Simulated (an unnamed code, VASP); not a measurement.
# Zn3Cu: VASP beside the unnamed code

```
Zn Cu
1.0
    -2.55850    2.55850    2.55850
     2.55850   -2.55850    2.55850
     2.55850    2.55850   -2.55850
Zn Cu
3 1
Direct
  0.00000 0.50000 0.50000
  0.50000 0.00000 0.50000
  0.50000 0.50000 0.00000
  0.00000 0.00000 0.00000
```

Change from the starting cell: species swapped into the Sb3Au type (Im-3m, No. 229).

Alike in both runs: task relaxation of cell and atoms; functional PBE; k mesh 12 × 12 × 12; occupations gaussian, width 0.1 eV; no spin polarisation.

```csv
,VASP,unnamed code
version,VASP 6.6.1,unnamed code
potentials or method,"VASP PAW PBE potentials, release 64 (Zn, Cu), cutoff 600 eV","scalar-relativistic, plane waves, PAW"
valence electrons in the cell,47,55
```

```tsv
	VASP	unnamed code	unnamed code less VASP
gap on the k mesh at the Fermi level, each at its own relaxed structure (eV)	none	none	-
relaxed volume (Å³/atom)	16.88	16.83	-0.051
relaxed cell length with the largest relative difference (Å)	4.443	4.438	-0.0045
```

A gap of «none» marks a metal or a gap that the smearing closes. VASP's potentials hold 47 valence electrons a cell and the unnamed code's 55, so a difference there can come from the potentials and not from the codes.

Run times:

|  | VASP | unnamed code |
| --- | --- | --- |
| wall time | not given | 28 s |
| run on | 1 core | 1 thread |
| processor | Intel Xeon 6975P-C (Granite Rapids) | AMD EPYC 7R32 (Zen 2) |
| launch command | `mpirun -np 1 vasp_std > vasp.out` | `dft run input.yaml --threads 1 --pin off --max-ram 2560MiB --backend cpu --events-out ev --progress --plain --runs-dir out` |

Each time is that of a single run on a shared host, so it is rough. The unnamed code's time covers its whole relaxation, of 4 steps. The unnamed code was a development build.
